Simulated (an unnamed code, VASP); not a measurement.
**BaTiO3: VASP beside the unnamed code**

```xyz
5
Lattice="2.8483 1.6444 2.3356 -2.8483 1.6444 2.3356 0.0000 -3.2889 2.3356" Properties=species:S:1:pos:R:3 pbc="T T T"
Ba    0.0000    0.0000    0.0010
Ti    0.0000    0.0000    3.5968
O    -1.3978    0.8070    4.5721
O     0.0000   -1.6141    4.5721
O     1.3978    0.8070    4.5721
```

Alike in both runs: task relaxation of cell and atoms; functional r2SCAN; k mesh 6 × 6 × 6; occupations gaussian, width 0.02 eV; no spin polarisation; Hubbard terms Ti d U = 4.0 eV.

|  | VASP | unnamed code |
| --- | --- | --- |
| version | VASP 6.6.1 | unnamed code |
| potentials or method | VASP PAW PBE potentials, release 64 (Ba_sv, Ti_sv, O) | scalar-relativistic, plane waves, PAW |
| plane-wave cutoff (eV) | 600 | 500 |
| valence electrons in the cell | 40 | 40 |

|  | VASP | unnamed code | unnamed code less VASP |
| --- | --- | --- | --- |
| gap on the k mesh at the Fermi level, each at its own relaxed structure (eV) | 2.61 | 2.89 | +0.286 |
| relaxed volume (Å³/atom) | 13.10 | 12.94 | -0.156 |
| relaxed length of the cell vector where the two differ most in proportion (Å) | 4.031 | 4.015 | -0.0161 |

VASP's potentials were made for PBE, not for r2SCAN. The programs project onto different local orbitals, so the same U acts differently, and such runs can settle in different states.

Neither program's run includes spin-orbit coupling.

Time and hardware:

- unnamed code: 55 s of wall time on 1 thread of an Intel Xeon 6975P-C (Granite Rapids), started by `dft run input.yaml --threads 1 --pin off --max-ram 2560MiB --backend cpu --events-out ev --progress --plain --runs-dir out`.

Each run was timed once on a host shared with other jobs, which can slow it. The unnamed code's time covers its whole relaxation, of 8 steps. The unnamed code was a development build.
